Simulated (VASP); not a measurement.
# ZrH2 (P1) in VASP: notebook, part 2 of 2

VASP 6.6.1. Earlier steps stand in the parts before.

**3. Single point, PBEsol**

INCAR reads:

```
SYSTEM = ZrH2
PREC = Accurate ; ENCUT = 520
EDIFF = 1E-6 ; ISMEAR = 1
SIGMA = 0.1 ; LREAL = .False.
LASPH = .True. ; NELM = 80
ALGO = Normal ; ISIF = 2
LWAVE = .False. ; LCHARG = .True.
GGA = PS ; LELF = .True.
LVHAR = .True. ; NBANDS = 14
```

KPOINTS reads:

```
regular mesh
0
Gamma
  7 7 7
  0 0 0
```

POSCAR reads:

```
ZrH2
1.0
   -0.0091000000      2.3863200000      2.4276100000
    2.3379500000      0.0316300000      2.3868800000
    2.3822100000      2.3898500000     -0.0126300000
Zr H
1 2
Direct
    0.0100763903      0.9978970800      0.9863677981
    0.7571800000      0.7451600000      0.7542700000
    0.2512000000      0.2591500000      0.2347700000
```

Potentials or basis: VASP PAW PBE potentials, release 64 (Zr_sv, H).

Started as:

```console
$ cat potpaw_PBE.64/Zr_sv/POTCAR potpaw_PBE.64/H/POTCAR > POTCAR
$ mpirun -np 1 vasp_std > vasp.out
```

OUTCAR:

```text
SYSTEM = ZrH2
   PREC = Accurate
   ENCUT = 520
   EDIFF = 1E-6
   ISMEAR = 1
   LREAL = .False.
   LASPH = .True.
   NELM = 80
   ISIF = 2
   GGA = PS

 ion  position               nearest neighbor table
   1  0.010  0.998  0.986-   3 2.00   2 2.02   2 2.03   3 2.07   2 2.07   3 2.09   3 2.10   2 2.13

   2  0.757  0.745  0.754-   1 2.02   1 2.03   1 2.07   1 2.13
   3  0.251  0.259  0.235-   1 2.00   1 2.07   1 2.09   1 2.10

  LATTYP: Found a triclinic cell.
 ALAT       =     3.4040999199
 B/A-ratio  =     0.9767298805
 C/A-ratio  =     0.9912705346
[... 599 lines left out ...]
     13      17.6888      0.00000
     14      18.9393      0.00000

 [... further k-points ...]
[... 5 lines left out ...]
  --------------------------------------------------------------------------------------
  -------------------------------------------------------------------------------------
  Total       -0.0604618     -0.0473946      0.0998288     -0.1032786     -0.0372940      0.3363739
  in kB       -3.5782435     -2.8049003      5.9080528     -6.1122177     -2.2071257     19.9072376
  external PRESSURE =      -0.1583637 kB  Pullay stress =       0.0000000 kB

 VOLUME and BASIS-vectors are now :
 -----------------------------------------------------------------------------
  energy-cutoff  :      520.00
  volume of cell :       27.07
      direct lattice vectors                 reciprocal lattice vectors
    -0.009100000  2.386320000  2.427610000    -0.210721930  0.211124302  0.203604486
     2.337950000  0.031630000  2.386880000     0.215416000 -0.213613366  0.210787619
     2.382210000  2.389850000 -0.012630000     0.207559616  0.210451052 -0.206093549

 POSITION                                       TOTAL-FORCE (eV/Angst)
 -----------------------------------------------------------------------------------
      4.68268      2.41288      2.39386         0.253765      0.019879      0.020578
      3.53209      3.63304      3.60722        -0.085442     -0.275037      0.113544
      1.16287      1.16871      1.22541        -0.168324      0.255157     -0.134122
 -----------------------------------------------------------------------------------
    total drift:                               -0.000043      0.000002     -0.000009

  FREE ENERGIE OF THE ION-ELECTRON SYSTEM (eV)
  ---------------------------------------------------
  free  energy   TOTEN  =       -17.5644273009 eV

  energy  without entropy=      -17.5642835749  energy(sigma->0) =      -17.56437939
```

OSZICAR:

```text
N       E                     dE             d eps       ncg     rms          rms(c)
DAV:   1     0.890742155998E+02    0.89074E+02   -0.76276E+03  4816   0.990E+02
DAV:   2    -0.154508128221E+02   -0.10453E+03   -0.10065E+03  6028   0.272E+02
DAV:   3    -0.188811121515E+02   -0.34303E+01   -0.33996E+01  7192   0.412E+01
DAV:   4    -0.189457939017E+02   -0.64682E-01   -0.64662E-01  5494   0.517E+00
DAV:   5    -0.189467634656E+02   -0.96956E-03   -0.96956E-03  6860   0.472E-01    0.182E+01
DAV:   6    -0.177728525715E+02    0.11739E+01   -0.92396E-01  5176   0.931E+00    0.700E+00
DAV:   7    -0.175628074390E+02    0.21005E+00   -0.46729E-01  5874   0.567E+00    0.868E-01
DAV:   8    -0.175642662709E+02   -0.14588E-02   -0.40241E-02  6222   0.182E+00    0.536E-01
DAV:   9    -0.175645592352E+02   -0.29296E-03   -0.15107E-03  6126   0.381E-01    0.630E-02
DAV:  10    -0.175644262393E+02    0.13300E-03   -0.11511E-04  5470   0.940E-02    0.337E-02
DAV:  11    -0.175644275953E+02   -0.13560E-05   -0.14293E-05  5764   0.347E-02    0.235E-03
DAV:  12    -0.175644273009E+02    0.29442E-06   -0.58235E-07  3308   0.547E-03
   1 F= -.17564427E+02 E0= -.17564379E+02  d E =-.143726E-03
```

stdout:

```text
POSCAR found type information on POSCAR ZrH
 POSCAR found :  2 types and       3 ions
 scaLAPACK will be used
 -----------------------------------------------------------------------------
|                                                                             |
|                                                                             |
|     You enforced a specific xc type in the INCAR file but a different       |
|     I HOPE YOU KNOW WHAT YOU ARE DOING!                                     |
|                                                                             |
 -----------------------------------------------------------------------------

 LDA part: xc-table for (Slater+PW92), standard interpolation
 POSCAR, INCAR and KPOINTS ok, starting setup
 FFT: planning ... GRIDC
 FFT: planning ... GRID_SOFT
 FFT: planning ... GRID
 WAVECAR not read
 entering main loop
```

It took 50 s on 1 thread of Intel Xeon Platinum 8488C (Sapphire Rapids), shared host; peak memory 0.2 GiB.

Results:

```
Free energy            : -17.5644 eV
Pressure               : 0.0 GPa
Largest force          : 0.334 eV/Å
Band gap on the k mesh : zero (bands 7 and 8 overlap by 0.45 eV)
```

Forces on the atoms (eV/Å):
```
Zr   0.254  0.020  0.021
H   -0.085 -0.275  0.114
H   -0.168  0.255 -0.134
```

Levels at points of the mesh, in eV from the Fermi level:
```
           k point  band 3  band 4  band 5  band 6  band 7  band 8  band 9  band 10  band 11  band 12
(0.00, 0.00, 0.00)  -26.85  -26.82   -9.71   -1.31   -0.48   -0.36   -0.14     2.23     2.48    11.10
```

Caveat: the PAW data sets were made with another functional, which shifts forces and pressure a little.

**4. Single point, PBEsol**

INCAR reads:

```
SYSTEM = ZrH2
PREC     = Accurate       ! precision mode
ENCUT    = 520            ! plane-wave cutoff, eV
EDIFF    = 1E-7           ! SCF threshold, eV
ISMEAR   = 1              ! smearing method
SIGMA    = 0.1            ! smearing width, eV
LREAL    = .False.        ! projectors in reciprocal space
LASPH    = .True.         ! aspherical terms in the spheres
NELM     = 80             ! most SCF steps
ALGO     = Normal         ! electronic algorithm
ISIF     = 2              ! what is computed and relaxed
LWAVE    = .False.        ! write WAVECAR
LCHARG   = .False.        ! write CHGCAR
GGA      = PS             ! functional
NBANDS   = 14             ! bands
```

KPOINTS reads:

```
Automatic mesh
0
Gamma
  7 7 7
  0 0 0
```

POSCAR, as its differences from that of step 3:

```diff
@@ -8,3 +8,3 @@
 Direct
-    0.0100763903      0.9978970800      0.9863677981
+    0.0121836097      0.9957429200      0.9842922019
     0.7571800000      0.7451600000      0.7542700000
```

Started as:

```console
$ cat potpaw_PBE.64/Zr_sv/POTCAR potpaw_PBE.64/H/POTCAR > POTCAR
$ mpirun -np 1 vasp_std > vasp.out
```

It took 46 s on 1 thread of Intel Xeon Platinum 8488C (Sapphire Rapids), shared host; peak memory 0.2 GiB.

It converged, with:

- Free energy: -17.5614 eV
- Pressure: 0.0 GPa
- Largest force: 0.366 eV/Å
- Band gap on the k mesh: zero (bands 7 and 8 overlap by 0.44 eV)

Forces on the atoms (eV/Å):
```
Zr   0.345  0.009  0.041
H   -0.131 -0.270  0.103
H   -0.214  0.260 -0.144
```

Stress tensor (GPa, compression positive):
```
-0.32 -0.60  1.99
-0.60 -0.23 -0.22
 1.99 -0.22  0.63
```

Levels at points of the mesh, in eV from the Fermi level:
| k point | band 5 | band 6 | band 7 | band 8 | band 9 | band 10 |
| --- | --- | --- | --- | --- | --- | --- |
| (0.00, 0.00, 0.00) | -9.71 | -1.35 | -0.47 | -0.34 | -0.12 | 2.23 |

Caveat: the PAW data sets were made with another functional, which shifts forces and pressure a little.

**5. Single point, PBEsol**

INCAR reads:

```
SYSTEM = ZrH2
PREC     = Accurate       ! precision mode
ENCUT    = 520            ! plane-wave cutoff, eV
EDIFF    = 1E-7           ! SCF threshold, eV
ISMEAR   = 1              ! smearing method
SIGMA    = 0.1            ! smearing width, eV
LREAL    = .FALSE.        ! projectors in reciprocal space
LASPH    = .TRUE.         ! aspherical terms in the spheres
NELM     = 80             ! most SCF steps
ALGO     = Normal         ! electronic algorithm
ISIF     = 2              ! what is computed and relaxed
LWAVE    = .FALSE.        ! write WAVECAR
LCHARG   = .FALSE.        ! write CHGCAR
GGA      = PS             ! functional
NBANDS   = 14             ! bands
```

KPOINTS reads:

```
Automatic mesh
0
G
  7 7 7
  0 0 0
```

POSCAR, as its differences from that of step 4:

```diff
@@ -8,3 +8,3 @@
 Direct
-    0.0121836097      0.9957429200      0.9842922019
+    0.0069155614      1.0011283200      0.9894811923
     0.7571800000      0.7451600000      0.7542700000
```

Started as:

```console
$ cat potpaw_PBE.64/Zr_sv/POTCAR potpaw_PBE.64/H/POTCAR > POTCAR
$ mpirun -np 1 vasp_std > vasp.out
```

Run time: 51 s. Hardware: 1 thread of Intel Xeon Platinum 8488C (Sapphire Rapids), shared host; peak memory 0.21 GiB.

Results (log left out):

```yaml
Free_energy: -17.5672 eV
Pressure: 0.0 GPa
Largest_force: 0.312 eV/Å
Band_gap_on_the_k_mesh: zero (bands 7 and 8 overlap by 0.47 eV)
```

Forces on the atoms (eV/Å):
```
Zr   0.117  0.036 -0.010
H   -0.017 -0.284  0.130
H   -0.100  0.248 -0.120
```

Stress tensor (GPa, compression positive):
```
-0.38 -0.63  2.00
-0.63 -0.32 -0.22
 2.00 -0.22  0.56
```

Levels at points of the mesh, in eV from the Fermi level:
```csv
k point,band 4,band 5,band 6,band 7,band 8,band 9,band 10,band 11
"(0.00, 0.00, 0.00)",-26.82,-9.72,-1.27,-0.48,-0.38,-0.16,2.23,2.48
```

Caveat: the PAW data sets were made with another functional, which shifts forces and pressure a little.

**6. Single point, PBEsol**

INCAR reads:

```
ALGO = Normal
EDIFF = 1E-7
ENCUT = 520
GGA = PS
ISIF = 2
ISMEAR = 1
LASPH = True
LCHARG = False
LREAL = False
LWAVE = False
NBANDS = 14
NELM = 80
PREC = Accurate
SIGMA = 0.1
```

KPOINTS reads:

```
k-points
0
Gamma
  7 7 7
```

POSCAR, as its differences from that of step 5:

```diff
@@ -8,3 +8,3 @@
 Direct
-    0.0069155614      1.0011283200      0.9894811923
+    0.0153444386      0.9925116800      0.9811788077
     0.7571800000      0.7451600000      0.7542700000
```

Potentials or basis: VASP PAW PBE potentials, release 64 (Zr_sv, H).

Started as:

```console
$ cat potpaw_PBE.64/Zr_sv/POTCAR potpaw_PBE.64/H/POTCAR > POTCAR
$ mpirun -np 1 vasp_std > vasp.out
```

Wall time 48 s (1 thread of Intel Xeon Platinum 8488C (Sapphire Rapids), shared host); peak memory 0.2 GiB.

The run converged. Its results:

```
Free energy            : -17.5552 eV
Pressure               : 0.1 GPa
Largest force          : 0.484 eV/Å
Band gap on the k mesh : zero (bands 7 and 8 overlap by 0.42 eV)
```

Forces in eV/Å, atoms in the order of the input:
```
Zr   0.479 -0.006  0.071
H   -0.198 -0.262  0.087
H   -0.281  0.268 -0.158
```

Stress tensor (GPa, compression positive):
```
-0.27 -0.57  1.98
-0.57 -0.14 -0.21
 1.98 -0.21  0.71
```

Levels at points of the mesh, in eV from the Fermi level:
| k point | band 3 | band 4 | band 5 | band 6 | band 7 | band 8 | band 9 | band 10 | band 11 | band 12 |
| --- | --- | --- | --- | --- | --- | --- | --- | --- | --- | --- |
| (0.00, 0.00, 0.00) | -26.85 | -26.82 | -9.71 | -1.41 | -0.46 | -0.32 | -0.07 | 2.23 | 2.48 | 11.08 |

Caveat: the PAW data sets were made with another functional, which shifts forces and pressure a little.

**7. The runs side by side**

| cell | gap on the mesh (eV) | pressure (GPa) | largest force (eV/Å) |
| --- | --- | --- | --- |
| as given, atomic positions A | none | 0.0 | 0.37 |
| as given, atomic positions B | none | 0.0 | 0.31 |
| as given, atomic positions C | none | 0.1 | 0.48 |

Alike in all rows: task single point; level PBEsol; potentials or basis VASP PAW PBE potentials, release 64 (Zr_sv, H); no spin polarisation; k mesh 7 × 7 × 7; cutoff (eV) 520; smearing methfessel-paxton 0.1 eV.

Caveats: the PAW data sets were made with another functional, which shifts forces and pressure a little.

Total energies depend on the potentials used, so only differences within one code and one set of settings carry meaning.
